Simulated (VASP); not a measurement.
Input of a VASP 6.6.1 run:

File INCAR:

```
PREC = Accurate
ENCUT = 520
EDIFF = 1E-8
ISMEAR = -1
SIGMA = 0.03
LREAL = False
LASPH = True
NELM = 60
ALGO = Normal
ISIF = 2
LWAVE = False
LCHARG = False
LEFG = True
NBANDS = 15
```

File KPOINTS:

```
regular mesh
0
Gamma
  10 10 10
```

Contents of POSCAR:

```
LaP
1.0
   -0.0301250000      2.9974375000      2.9974375000
    2.9974375000     -0.0301250000      2.9974375000
    2.9974375000      2.9974375000     -0.0301250000
La P
1 1
Direct
    0.0000000000      0.0000000000      0.0000000000
    0.5000000000      0.5000000000      0.5000000000
```

Potentials or basis: VASP PAW LDA potentials, release 64 (La, P).

Launch:

```bash
$ cat potpaw_LDA.64/La/POTCAR potpaw_LDA.64/P/POTCAR > POTCAR
$ mpirun -np 1 vasp_std > vasp.out
```

**Question.** Estimate the band gap on the k mesh.

**Answer.** Zero (bands 8 and 9 overlap by 0.21 eV).

**Question.** Estimate the pressure.

**Answer.** -3.3 GPa.

Stress tensor (GPa, compression positive):
```
-3.26  0.33  0.33
 0.33 -3.26  0.33
 0.33  0.33 -3.26
```

Caveat: the cell differs from its parent crystal (equal xy, yz and zx shear strains of -1 %); the cell stands under tension; semilocal functionals underestimate gaps, and a narrow one can read as zero; without QUAD_EFG the Cq values of the log hold for a quadrupole moment of 1 mb, not for the nuclei; spin-orbit coupling is left out, which moves the levels of the heavy elements.

Time and hardware: the VASP run behind this (2 atoms in its input) took 71 s on one MPI rank of Intel Xeon Platinum 8375C (Ice Lake). The host was shared, so the time is rough.
